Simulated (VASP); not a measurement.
# BiPb2 (P4_2/mnm) in VASP: single point with PBE

Aim: the single point of BiPb2 with PBE.

All numbers are computed with VASP 6.6.1; they aren't measurements. Logs are shortened: lines on timing, memory, paths and dates and some standing lists are left out, and cuts for length are marked.

## Step 1: The cell of the first run

It takes space group P4_2/mnm (No. 136, tetragonal). Conventional cell: a = 6.809 Å, b = 6.809 Å, c = 5.537 Å, α = 90.00°, β = 90.00°, γ = 90.00°. Within 4.1 Å of Bi (site symmetry mmm) lie 6 Pb at 3.11 to 3.25 Å. Pb (site symmetry m2m) has 3 Bi at 3.11 to 3.25 Å and 1 Pb at 3.42 Å within 4.1 Å.

## Step 2: Single point, PBE

Input file INCAR:

```
ALGO = Fast
EDIFF = 1E-6
ENCUT = 520
GGA = PE
ISIF = 2
ISMEAR = 0
LASPH = T
LCHARG = F
LREAL = F
LWAVE = F
NBANDS = 52
NELM = 60
PREC = Accurate
SIGMA = 0.1
```

Input file KPOINTS:

```
k-points
0
Gamma
  6 6 8
```

Input file POSCAR:

```
BiPb2
1.0
    6.8091952788      0.0000000000      0.0000000000
    0.0000000000      6.8091952788      0.0000000000
    0.0000000000      0.0000000000      5.5365346334
Bi Pb
2 4
Direct
    0.0000000000      0.0000000000      0.0000000000
    0.5000000000      0.5000000000      0.5000000000
    0.3226391822      0.3226391822      0.0000000000
    0.1773608178      0.8226391822      0.5000000000
    0.6773608178      0.6773608178      0.0000000000
    0.8226391822      0.1773608178      0.5000000000
```

Potentials or basis: VASP PAW PBE potentials, release 64 (Bi_d, Pb_d).

Launch:

```console
cat potpaw_PBE.64/Bi_d/POTCAR potpaw_PBE.64/Pb_d/POTCAR > POTCAR
mpirun -np 1 vasp_std > vasp.out
```

OUTCAR:

```text
EDIFF = 1E-6
   ENCUT = 520
   GGA = PE
   ISIF = 2
   ISMEAR = 0
   LASPH = T
   LREAL = F
   NELM = 60
   PREC = Accurate

 ion  position               nearest neighbor table
   1  0.000  0.000  0.000-   3 3.11   5 3.11   4 3.25   6 3.25   4 3.25   6 3.25
   2  0.500  0.500  0.500-   4 3.11   6 3.11   5 3.25   3 3.25   3 3.25   5 3.25
   3  0.323  0.323  0.000-   1 3.11   2 3.25   2 3.25   5 3.42
   4  0.177  0.823  0.500-   2 3.11   1 3.25   1 3.25   6 3.42
   5  0.677  0.677  0.000-   1 3.11   2 3.25   2 3.25   3 3.42
   6  0.823  0.177  0.500-   2 3.11   1 3.25   1 3.25   4 3.42

  LATTYP: Found a simple tetragonal cell.
 ALAT       =     6.8091952788
 C/A-ratio  =     0.8130967621

  Lattice vectors:

 A1 = (   6.8091952788,   0.0000000000,   0.0000000000)
 A2 = (   0.0000000000,   6.8091952788,   0.0000000000)
 A3 = (   0.0000000000,   0.0000000000,   5.5365346334)

Analysis of symmetry for initial positions (statically):
=====================================================================
 Subroutine PRICEL returns:
 Original cell was already a primitive cell.

 Routine SETGRP: Setting up the symmetry group for a
 simple tetragonal supercell.

 Subroutine GETGRP returns: Found 16 space group operations
 (whereof  8 operations were pure point group operations)
 out of a pool of 16 trial point group operations.

The static configuration has the point symmetry D_2h.
 The point group associated with its full space group is D_4h.

Analysis of symmetry for dynamics (positions and initial velocities):
=====================================================================
 Subroutine PRICEL returns:
 Original cell was already a primitive cell.

 Routine SETGRP: Setting up the symmetry group for a
 simple tetragonal supercell.

 Subroutine GETGRP returns: Found 16 space group operations
 (whereof  8 operations were pure point group operations)
 out of a pool of 16 trial point group operations.

The dynamic configuration has the point symmetry D_2h.
 The point group associated with its full space group is D_4h.

 Subroutine INISYM returns: Found 16 space group operations
 (whereof  8 operations are pure point group operations),
 and found     1 'primitive' translations

----------------------------------------------------------------------------------------

                                     Primitive cell

  volume of cell :     256.7022

  direct lattice vectors                    reciprocal lattice vectors
     6.809195279  0.000000000  0.000000000     0.146860232  0.000000000  0.000000000
     0.000000000  6.809195279  0.000000000     0.000000000  0.146860232  0.000000000
     0.000000000  0.000000000  5.536534633     0.000000000  0.000000000  0.180618395

  length of vectors
     6.809195279  6.809195279  5.536534633     0.146860232  0.146860232  0.180618395

  position of ions in fractional coordinates (direct lattice)
     0.000000000  0.000000000  0.000000000
     0.500000000  0.500000000  0.500000000
     0.322639182  0.322639182  0.000000000
     0.177360818  0.822639182  0.500000000
     0.677360818  0.677360818  0.000000000
     0.822639182  0.177360818  0.500000000

  ion indices of the primitive-cell ions
   primitive index   ion index
                 1           1
                 2           2
                 3           3
                 4           4
                 5           5
                 6           6

----------------------------------------------------------------------------------------

 KPOINTS: k-points

Automatic generation of k-mesh.
 Grid dimensions read from file:
 generate k-points for:    6    6    8

 Generating k-lattice:

  Cartesian coordinates                     Fractional coordinates (reciprocal lattice)
     0.024476705  0.000000000  0.000000000     0.166666667  0.000000000  0.000000000
     0.000000000  0.024476705  0.000000000     0.000000000  0.166666667  0.000000000
     0.000000000  0.000000000  0.022577299     0.000000000  0.000000000  0.125000000

  Length of vectors
     0.024476705  0.024476705  0.022577299

  Shift w.r.t. Gamma in fractional coordinates (k-lattice)
     0.000000000  0.000000000  0.000000000

 Subroutine IBZKPT returns following result:
 ===========================================

 Found     50 irreducible k-points:

 Following reciprocal coordinates:
            Coordinates               Weight
  0.000000  0.000000  0.000000      1.000000
  0.166667  0.000000  0.000000      4.000000
  0.333333  0.000000  0.000000      4.000000
  0.500000  0.000000  0.000000      2.000000
  0.166667  0.166667  0.000000      4.000000
  0.333333  0.166667  0.000000      8.000000
[... 16 lines left out ...]
  0.333333  0.000000  0.250000      8.000000
  0.500000  0.000000  0.250000      4.000000
 [... further k-points ...]
   k-points           NKPTS =     50   k-points in BZ     NKDIM =     50   number of bands    NBANDS=     52
   number of dos      NEDOS =    301   number of ions     NIONS =      6
   total plane-waves  NPLWV = 122472
   dimension x,y,z NGX =    54 NGY =   54 NGZ =   42
   dimension x,y,z NGXF=   108 NGYF=  108 NGZF=   84
   ions per type =               2   4
   NGX,Y,Z   is equivalent  to a cutoff of  13.18, 13.18, 12.61 a.u.
   NGXF,Y,Z  is equivalent  to a cutoff of  26.37, 26.37, 25.22 a.u.
 SYSTEM =  unknown system
   PREC   = accura    normal or accurate (medium, high low for compatibility)
   ISTART =      0    job   : 0-new  1-cont  2-samecut
   ICHARG =      2    charge: 1-file 2-atom 10-const
   ISPIN  =      1    spin polarized calculation?
   LNONCOLLINEAR =      F non collinear calculations
   LSORBIT =      F    spin-orbit coupling
   LASPH  =      T    aspherical Exc in radial PAW
   ENCUT  =  520.0 eV  38.22 Ry    6.18 a.u.  12.66 12.66 10.29*2*pi/ulx,y,z
   NELM   =     60;   NELMIN=  2; NELMDL= -5     # of ELM steps
   EDIFF  = 0.1E-05   stopping-criterion for ELM
   LREAL  =      F    real-space projection
   EDIFFG = 0.1E-04   stopping-criterion for IOM
   NSW    =      0    number of steps for IOM
   IBRION =     -1    ionic relax: 0-MD 1-quasi-New 2-CG
   NFREE  =      0    steps in history (QN), initial steepest desc. (CG)
   ISIF   =      2    stress and relaxation
   ISYM   =      2    0-nonsym 1-usesym 2-fastsym
   POTIM  = 0.5000    time-step for ionic-motion
   TEBEG  =    0.0;   TEEND  =   0.0 temperature during run
   PSTRESS=    0.0 pullay stress
   NELECT =      86.0000    total number of electrons
   NUPDOWN=      -1.0000    fix difference up-down
   EMIN   =  10.00;   EMAX   =-10.00  energy-range for DOS
   EFERMI =   0.00;   METHOD = LEGACY
   ISMEAR =     0;   SIGMA  =   0.10  broadening in eV -4-tet -1-fermi 0-gaus
   EFERMI_NEDOS =   21; number of points for ismear=-14 and -15
   IALGO  =     68    algorithm
   IMIX   =      4    mixing-type and parameters
     AMIX     =   0.40;   BMIX     =  1.00
     AMIX_MAG =   1.60;   BMIX_MAG =  1.00
  volume/ion in A,a.u.               =      42.78       288.72
  Fermi-wavevector in a.u.,A,eV,Ry     =   1.137010  2.148638 17.589513  1.292793
  Thomas-Fermi vector in A             =   2.273715
   LORBIT       =      0    0 simple, 1 ext, 2 COOP (PROOUT), +10 PAW based schemes
   GGA     = PE    functional components
   LHFCALC =     F    Hartree Fock is set to
   AEXX    =    0.0000 exact exchange contribution
   IVDW    =     0    specifies the selected vdW correction
   LEPSILON=     F    determine dielectric tensor
   LRPA    =     F    only Hartree local field effects (RPA)
 non-spin polarized calculation
 RMM-DIIS sequential band-by-band and
 Gauss-broadening in eV      SIGMA  =   0.10
  energy-cutoff  :      520.00
  volume of cell :      256.70
 maximum number of plane-waves:      6956
 NGX is ok and might be reduce to    54

 number of electron      86.0000026 magnetization

 Free energy of the ion-electron system (eV)
  ---------------------------------------------------
  ext. energy  EPLUGINS =         0.00000000
  ---------------------------------------------------
  free energy    TOTEN  =       -19.87658368 eV

  energy without entropy =      -19.85759492  energy(sigma->0) =      -19.86708930

 E-fermi :   4.3385     XC(G=0):  -8.4653

 val. band max:        4.3357898168   @ k =   0.3333   0.1667   0.2500
 cond. band min:       4.3437744091   @ k =   0.1667   0.1667   0.0000
 fundamental gap:      0.0079845923
 Fermi energy:         4.3384542082

 k-point     1 :       0.0000    0.0000    0.0000
  band No.  band energies     occupation
      1     -18.4356      2.00000
      2     -18.4298      2.00000
      3     -18.3921      2.00000
      4     -18.3921      2.00000
      5     -18.3846      2.00000
      6     -18.3846      2.00000
[... 44 lines left out ...]
     51       8.0508      0.00000
     52       8.4005      0.00000

 k-point     2 :       0.1667    0.0000    0.0000
  band No.  band energies     occupation
      1     -18.4352      2.00000
      2     -18.4302      2.00000
      3     -18.3921      2.00000
      4     -18.3921      2.00000
      5     -18.3846      2.00000
      6     -18.3846      2.00000
[... 44 lines left out ...]
     51       7.8788      0.00000
     52       8.3811      0.00000

 k-point     3 :       0.3333    0.0000    0.0000
  band No.  band energies     occupation
      1     -18.4341      2.00000
      2     -18.4312      2.00000
      3     -18.3920      2.00000
      4     -18.3920      2.00000
      5     -18.3846      2.00000
      6     -18.3846      2.00000
[... 44 lines left out ...]
     51       7.6429      0.00000
     52       8.0188      0.00000
[... 1046 lines left out ...]
 k-point    23 :       0.3333    0.0000    0.2500
  band No.  band energies     occupation
      1     -18.4334      2.00000
      2     -18.4313      2.00000
      3     -18.3921      2.00000
      4     -18.3921      2.00000
      5     -18.3855      2.00000
      6     -18.3855      2.00000
[... 44 lines left out ...]
     51       7.7584      0.00000
     52       7.9018      0.00000

 k-point    24 :       0.5000    0.0000    0.2500
  band No.  band energies     occupation
      1     -18.4323      2.00000
      2     -18.4323      2.00000
      3     -18.3921      2.00000
      4     -18.3921      2.00000
      5     -18.3855      2.00000
      6     -18.3855      2.00000
[... 44 lines left out ...]
     51       7.7088      0.00000
     52       7.8368      0.00000

 [... further k-points ...]
[... 5 lines left out ...]
  --------------------------------------------------------------------------------------
  -------------------------------------------------------------------------------------
  Total       -0.0807812     -0.0807812     -0.0718216     -0.0000000      0.0000000      0.0000000
  in kB       -0.5041867     -0.5041867     -0.4482665     -0.0000000      0.0000000      0.0000000
  external PRESSURE =      -0.4855467 kB  Pullay stress =       0.0000000 kB

 VOLUME and BASIS-vectors are now :
 -----------------------------------------------------------------------------
  energy-cutoff  :      520.00
  volume of cell :      256.70
      direct lattice vectors                 reciprocal lattice vectors
     6.809195279  0.000000000  0.000000000     0.146860232  0.000000000  0.000000000
     0.000000000  6.809195279  0.000000000     0.000000000  0.146860232  0.000000000
     0.000000000  0.000000000  5.536534633     0.000000000  0.000000000  0.180618395

 POSITION                                       TOTAL-FORCE (eV/Angst)
 -----------------------------------------------------------------------------------
      0.00000      0.00000      0.00000         0.000000      0.000000      0.000000
      3.40460      3.40460      2.76827         0.000000      0.000000      0.000000
      2.19691      2.19691      0.00000         0.000289      0.000289      0.000000
      1.20768      5.60151      2.76827        -0.000289      0.000289      0.000000
      4.61228      4.61228      0.00000        -0.000289     -0.000289      0.000000
      5.60151      1.20768      2.76827         0.000289     -0.000289      0.000000
 -----------------------------------------------------------------------------------
    total drift:                                0.000000      0.000000     -0.000000

  FREE ENERGIE OF THE ION-ELECTRON SYSTEM (eV)
  ---------------------------------------------------
  free  energy   TOTEN  =       -19.8765836757 eV

  energy  without entropy=      -19.8575949179  energy(sigma->0) =      -19.86708930
```

Run time: 16 min. Hardware: 1 thread of Intel Xeon Platinum 8488C (Sapphire Rapids), shared host; peak memory 0.68 GiB.

Results:

| Property | Result |
| --- | --- |
| Free energy | -19.8766 eV |
| Pressure | 0.0 GPa |
| Band gap on the k mesh | zero (bands 43 and 44 overlap by 1.44 eV) |

Caveat: spin-orbit coupling is left out, which moves the levels of the heavy elements.
